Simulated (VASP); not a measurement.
# Al95N95O (a cell with a defect) in VASP: electric field gradients with PBE

Aim: the electric field gradients of Al95N95O (a cell with a defect) with PBE.

Everything below comes from runs of VASP 6.6.1. Logs are shortened: lines on timing, memory, paths and dates and some standing lists are left out, and cuts for length are marked.

## (1) The cell of the first run

The cell holds a defect, 191 atoms: a = 12.519 Å, b = 12.519 Å, c = 15.052 Å, α = 90.00°, β = 90.00°, γ = 120.00°.

## (2) Electric field gradients, PBE, collinear spin

The input, INCAR:

```
ALGO = Normal ; EDIFF = 1E-8
ENCUT = 520 ; GGA = PE
ISIF = 2 ; ISMEAR = -1
ISPIN = 2 ; LASPH = True
LCHARG = False ; LEFG = True
LORBIT = 11 ; LREAL = Auto
LWAVE = False ; MAGMOM = 0 0 0 0 0 0 0 0 0 0 0 0 0 0 0 0 0 0 0 0 0 0 0 0 0 0 0 0 0 0 0 0 0 0 0 0 0 0 0 0 0 0 0 0 0 0 0 0 0 0 0 0 0 0 0 0 0 0 0 0 0 0 0 0 0 0 0 0 0 0 0 0 0 0 0 0 0 0 0 0 0 0 0 0 0 0 0 0 0 0 0 0 0 0 0 0 0 0 0 0 0 0 0 0 0 0 0 0 0 0 0.03 0 0 0 0 0 0.01 0 0 0 0 0 0 0 0 0 0 0 0 0 0 0.01 0 0 0.03 0 0 0 0 0 0 0 0 0 0 0 0 0 0 0 0 0 0 0.01 0.01 0 0.1 0.25 0 0.01 0 0 0 0.01 0 0 0 0 0 0 0 0 0 0 0 0 0 0 0.01 0 0 0.26 0 0.01 0 0 0 0 0 0 0
NBANDS = 488 ; NCORE = 2
NELECT = 767.0 ; NELM = 150
NUPDOWN = 1.0 ; PREC = Accurate
SIGMA = 0.01
```

The input, KPOINTS:

```
k-points
0
Gamma
  1 1 1
```

The input, POSCAR:

```
Al95N95O
1.0
   12.5190278256      0.0000001155      0.0000000000
   -6.2595140128     10.8417960699      0.0000000000
    0.0000000000      0.0000000000     15.0522098894
Al N O
95 95 1
Direct
    0.1661466874      0.0829957356      0.1665866188
    0.0830292055      0.1665580396      0.3332250904
    0.1662658472      0.0834431775      0.5000300378
    0.0833224420      0.1669664167      0.6664060306
    0.1666197261      0.0835197523      0.8329421691
    0.0831555392      0.1667507166      0.9996968827
[... 183 lines left out ...]
    0.8333454856      0.9171541628      0.7941008416
    0.5704305073      0.3913278979      0.4534060546
```

Potentials or basis: VASP PAW PBE potentials, release 64 (Al, N, O).

The run is started by

```
cat potpaw_PBE.64/Al/POTCAR potpaw_PBE.64/N/POTCAR potpaw_PBE.64/O/POTCAR > POTCAR
mpirun -np 8 vasp_std > vasp.out
```

OUTCAR:

```text
EDIFF = 1E-8
   ENCUT = 520
   GGA = PE
   ISIF = 2
   ISMEAR = -1
   ISPIN = 2
   LASPH = True
   LORBIT = 11
   LREAL = Auto
   NELECT = 767.0
   NELM = 150
   NUPDOWN = 1.0
   PREC = Accurate

 ion  position               nearest neighbor table
   1  0.166  0.083  0.167- 115 1.90  97 1.90 121 1.90  96 1.91  26 3.09   2 3.09  30 3.09  24 3.09
                             6 3.09  20 3.10  19 3.13  72 3.13  90 3.13  25 3.13   7 3.13  31 3.13
   2  0.083  0.167  0.333- 167 1.90  96 1.90 102 1.90  99 1.91  74 3.09   3 3.09   1 3.09   9 3.09
                             7 3.09  72 3.09  26 3.13  73 3.13  20 3.13  91 3.13   8 3.13  32 3.14
   3  0.166  0.083  0.500- 117 1.88 123 1.90  99 1.90  98 1.92   4 3.09  22 3.09  28 3.09  26 3.09
                             2 3.09  20 3.09  33 3.12   9 3.13  74 3.13  27 3.13  21 3.13  92 3.14
   4  0.083  0.167  0.666-  98 1.90 169 1.90 104 1.90 101 1.92   3 3.09  11 3.09   5 3.09  74 3.09
                            76 3.09   9 3.09  10 3.13  22 3.13  75 3.13  28 3.13  93 3.13  34 3.14
   5  0.167  0.084  0.833- 119 1.89 125 1.90 101 1.90 100 1.92   4 3.09  22 3.09   6 3.09  24 3.09
                            28 3.10  30 3.10  35 3.12  94 3.13  29 3.13  11 3.13  23 3.13  76 3.13
   6  0.083  0.167  1.000- 171 1.90 106 1.90 100 1.90  97 1.92  76 3.09   5 3.09   7 3.09  11 3.09
                            72 3.09   1 3.09  36 3.13  95 3.13  12 3.13  30 3.13  77 3.13  24 3.13
   7  0.166  0.333  0.167- 127 1.90  97 1.90 103 1.90 102 1.91  32 3.09  36 3.09   8 3.09   2 3.09
                             6 3.09  12 3.09  78 3.13  31 3.13  13 3.13  72 3.13   1 3.13  37 3.13
   8  0.083  0.417  0.333- 108 1.90 102 1.90 173 1.90 105 1.92  13 3.09  78 3.09   7 3.09  15 3.09
                             9 3.09  80 3.09  14 3.13  38 3.13  32 3.13  79 3.13   2 3.13  73 3.13
   9  0.167  0.334  0.500-  99 1.90 105 1.90 129 1.91 104 1.92   2 3.09   4 3.09  34 3.09   8 3.09
[... 257 lines left out ...]
 180  0.833  0.666  0.126-  84 1.90  61 1.90  90 1.90  89 1.92
 181  0.917  0.583  0.628-  81 1.89  16 1.89  86 1.91  87 1.91
 182  0.851  0.676  0.456-  86 1.83  92 1.84  85 1.84
 183  0.917  0.583  0.961-  83 1.90  18 1.90  89 1.91  88 1.92
 184  0.837  0.669  0.795-  88 1.88  94 1.88  64 1.91  87 1.95
 185  0.916  0.834  0.292-  91 1.90  20 1.90  90 1.90  85 1.92
 186  0.833  0.917  0.126-  72 1.90  90 1.90  66 1.90  95 1.91
 187  0.917  0.835  0.628-  22 1.89  93 1.89  87 1.91  92 1.92
 188  0.834  0.918  0.460-  74 1.89  92 1.91  68 1.91  91 1.91
 189  0.917  0.834  0.960-  24 1.90  95 1.90  89 1.90  94 1.92
 190  0.833  0.917  0.794-  76 1.90  94 1.90  70 1.90  93 1.92
 191  0.570  0.391  0.453-  57 1.83  33 1.83  56 1.84

  LATTYP: Found a hexagonal cell.
 ALAT       =    12.5190278256
 C/A-ratio  =     1.2023465479

  Lattice vectors:

 A1 = (  12.5190278256,   0.0000001155,   0.0000000000)
 A2 = (  -6.2595140128,  10.8417960699,   0.0000000000)
 A3 = (   0.0000000000,   0.0000000000,  15.0522098894)

Analysis of symmetry for initial positions (statically):
=====================================================================
 Subroutine PRICEL returns:
 Original cell was already a primitive cell.

 Routine SETGRP: Setting up the symmetry group for a
 hexagonal supercell.

 Subroutine GETGRP returns: Found  1 space group operations
 (whereof  1 operations were pure point group operations)
 out of a pool of 24 trial point group operations.

The static configuration has the point symmetry C_1 .

Analysis of symmetry for dynamics (positions and initial velocities):
=====================================================================
 Subroutine PRICEL returns:
 Original cell was already a primitive cell.

 Routine SETGRP: Setting up the symmetry group for a
 hexagonal supercell.

 Subroutine GETGRP returns: Found  1 space group operations
 (whereof  1 operations were pure point group operations)
 out of a pool of 24 trial point group operations.

The dynamic configuration has the point symmetry C_1 .

Analysis of structural, dynamic, and magnetic symmetry:
=====================================================================
 Subroutine PRICEL returns:
 Original cell was already a primitive cell.

 Routine SETGRP: Setting up the symmetry group for a
 hexagonal supercell.

 Subroutine GETGRP returns: Found  1 space group operations
[... 138 lines left out ...]

 val. band max:        6.9903121296   @ k =   0.0000   0.0000   0.0000
 cond. band min:       7.0126541642   @ k =   0.0000   0.0000   0.0000
 fundamental gap:      0.0223420346
 Fermi energy:         6.8922471067

 spin component 1

 k-point     1 :       0.0000    0.0000    0.0000
  band No.  band energies     occupation
      1     -12.1043      1.00000
      2      -9.2001      1.00000
      3      -8.8098      1.00000
      4      -8.7723      1.00000
      5      -8.5205      1.00000
      6      -8.5172      1.00000
[... 387 lines left out ...]
    394      11.5266      0.00000
    395      11.5300      0.00000
 Fermi energy:         7.0014831469

 spin component 2

 k-point     1 :       0.0000    0.0000    0.0000
  band No.  band energies     occupation
      1     -12.1037      1.00000
      2      -9.1976      1.00000
      3      -8.8085      1.00000
      4      -8.7665      1.00000
      5      -8.5201      1.00000
      6      -8.5164      1.00000
[... 387 lines left out ...]
    394      11.5274      0.00000
    395      11.5302      0.00000
 [bands above 395 left out]

------------------------ aborting loop because EDIFF is reached ----------------------------------------

  FORCE on cell =-STRESS in cart. coord.  units (eV):
  Direction    XX          YY          ZZ          XY          YZ          ZX
  --------------------------------------------------------------------------------------
  -------------------------------------------------------------------------------------
  Total        9.7397595     14.5392249      5.4953028      0.0083013      0.7161081      0.0217002
  in kB        7.6381241     11.4019657      4.3095319      0.0065100      0.5615870      0.0170177
  external PRESSURE =       7.7832072 kB  Pullay stress =       0.0000000 kB

 VOLUME and BASIS-vectors are now :
 -----------------------------------------------------------------------------
  energy-cutoff  :      520.00
  volume of cell :     2043.02
      direct lattice vectors                 reciprocal lattice vectors
    12.519027826  0.000000115  0.000000000     0.079878407  0.046117821  0.000000000
    -6.259514013 10.841796070  0.000000000    -0.000000001  0.092235640  0.000000000
     0.000000000  0.000000000 15.052209889     0.000000000  0.000000000  0.066435428

 POSITION                                       TOTAL-FORCE (eV/Angst)
 -----------------------------------------------------------------------------------
      1.56048      0.89982      2.50750        -0.000785     -0.000276      0.005336
     -0.00313      1.80579      5.01577         0.000458      0.001233     -0.003475
      1.55917      0.90467      7.52656        -0.005084     -0.000005      0.000767
     -0.00201      1.81022     10.03088        -0.000298      0.001136      0.002960
      1.56312      0.90550     12.53762         0.002614     -0.002277     -0.002640
     -0.00275      1.80788     15.04765        -0.000388     -0.000627     -0.000277
[... 183 lines left out ...]
      4.69174      9.94360     11.95297        -0.000075      0.000800      0.002043
      4.69171      4.24270      6.82476        -0.001386     -0.008549     -0.003894
 -----------------------------------------------------------------------------------
    total drift:                               -0.016821     -0.013063      0.067140

  FREE ENERGIE OF THE ION-ELECTRON SYSTEM (eV)
  ---------------------------------------------------
  free  energy   TOTEN  =     -1409.8131764286 eV

  energy  without entropy=    -1409.8020061828  energy(sigma->0) =    -1409.80759131

 Electric field gradients (V/A^2)
---------------------------------------------------------------------
 ion       V_xx      V_yy      V_zz      V_xy      V_xz      V_yz
---------------------------------------------------------------------
   1      -1.765    -2.550     4.315     0.194    -0.018    -0.439
   2      -2.945    -2.219     5.164    -0.053    -0.189    -0.410
   3      -1.483    -5.142     6.625    -0.002     0.925    -1.891
   4      -3.687    -2.468     6.155    -0.067    -0.011    -0.043
   5      -2.595    -3.883     6.479    -0.117     0.488    -0.480
   6      -2.928    -2.541     5.469    -0.014    -0.174     0.048
[... 183 lines left out ...]
 190      -0.090    -0.756     0.846     0.000     0.012    -0.165
 191      28.800   -49.306    20.506     0.014     0.010   -28.418
---------------------------------------------------------------------

 Electric field gradients after diagonalization (V/A^2)
 (convention: |V_zz| > |V_xx| > |V_yy|)
----------------------------------------------------------------------
 ion       V_xx      V_yy      V_zz     asymmetry (V_yy - V_xx)/ V_zz
----------------------------------------------------------------------
   1      -2.622    -1.722     4.343       0.207
   2      -2.955    -2.236     5.191       0.139
   3      -5.444    -1.576     7.020       0.551
   4      -3.690    -2.464     6.155       0.199
   5      -3.912    -2.615     6.528       0.199
   6      -2.932    -2.541     5.473       0.071
[... 183 lines left out ...]
 190      -0.773    -0.090     0.863       0.791
 191      30.612    28.800   -59.411       0.031
----------------------------------------------------------------------

           NMR quadrupolar parameters

 Cq : quadrupolar parameter    Cq=e*Q*V_zz/h
 eta: asymmetry parameters     (V_yy - V_xx)/ V_zz
 Q  : nuclear electric quadrupole moment in mb (millibarn)
----------------------------------------------------------------------
 ion       Cq(MHz)       eta       Q (mb)
----------------------------------------------------------------------
   1       0.011       0.207       1.000
   2       0.013       0.139       1.000
   3       0.017       0.551       1.000
   4       0.015       0.199       1.000
   5       0.016       0.199       1.000
   6       0.013       0.071       1.000
[... 183 lines left out ...]
 190       0.002       0.791       1.000
 191      -0.144       0.031       1.000
----------------------------------------------------------------------

 total charge

# of ion       s       p       d       tot
------------------------------------------
    1        0.365   0.432   0.000   0.798
    2        0.365   0.432   0.000   0.797
    3        0.368   0.437   0.000   0.805
    4        0.365   0.433   0.000   0.798
    5        0.366   0.434   0.000   0.799
    6        0.365   0.432   0.000   0.798
[... 183 lines left out ...]
  190        1.220   2.630   0.000   3.850
  191        1.547   3.606   0.000   5.153
--------------------------------------------------
tot        152.235 294.398   0.000 446.633

 magnetization (x)

# of ion       s       p       d       tot
------------------------------------------
    1       -0.000  -0.000   0.000  -0.000
    2        0.000   0.000   0.000   0.000
    3        0.000   0.001   0.000   0.001
    4        0.000   0.000   0.000   0.000
    5        0.000   0.000   0.000   0.000
    6       -0.000   0.000   0.000   0.000
[... 183 lines left out ...]
  190       -0.000  -0.000   0.000  -0.000
  191       -0.000   0.000   0.000   0.000
--------------------------------------------------
tot          0.016   0.646   0.000   0.662
```

It took 24 min on 8 MPI ranks of Intel Xeon Platinum 8488C (Sapphire Rapids), shared host; peak memory 0.67 GiB.

What came out:

```
Free energy                                           : -1409.8132 eV
Largest force                                         : 0.021 eV/Å
Net moment                                            : 1.00 μB per cell
Site moments                                          : Al -0.00, +0.00 (each value once); N +0.00, -0.00, +0.03, +0.01, +0.09, +0.22, +0.23 (each value once); O +0.00 μB
Largest electric field gradient by atom               : Al +4.3, +5.2, +7.0, +6.2, +6.5, +5.5, +5.0, +6.0, +5.6, +4.0, +6.3, +6.8, +4.6, +3.9, +6.4, +4.7, +6.1, +5.8, +14.6, +5.4, +2.8, -18.9, +6.9, +7.7, +4.5, +7.1, +21.6, -23.7, +8.2, +4.4, -14.3, -24.2, +17.8, +7.6, +2.5, -19.4, +5.3, +2.9, -14.0, -18.5, +2.6, +4.8, -19.1, +7.2 (each value once); N +1.0, +1.2, +1.9, +1.3, +1.6, -2.8, +1.4, +0.8, -1.7, +1.1, -2.0, +1.5, -3.8, -1.9, -4.0, +2.4, +1.8, +0.9, +4.9, +3.3, -3.4, +3.2, +8.3, +34.6, +2.0, -3.3, -2.4, -3.9, +0.7, +35.9, -2.3, +0.5, +2.9 (each value once); O -59.4 V/Å²
Valence electrons inside the program's atomic spheres : Al 0.80, 0.81, 0.79, 0.77 (each value once); N 3.85, 3.86, 3.83, 3.80, 3.84 (each value once); O 5.15
```

Caveat: the k points lie up to 0.58 Å⁻¹ apart; the cell carries a net charge on a neutralising background, which shifts energy and pressure; the cell is charged against a uniform background, so pressure and absolute levels hang on convention; without QUAD_EFG the Cq values of the log hold for a quadrupole moment of 1 mb, not for the nuclei; the total moment is fixed, so each spin has its own Fermi level and the state may be an excited one.
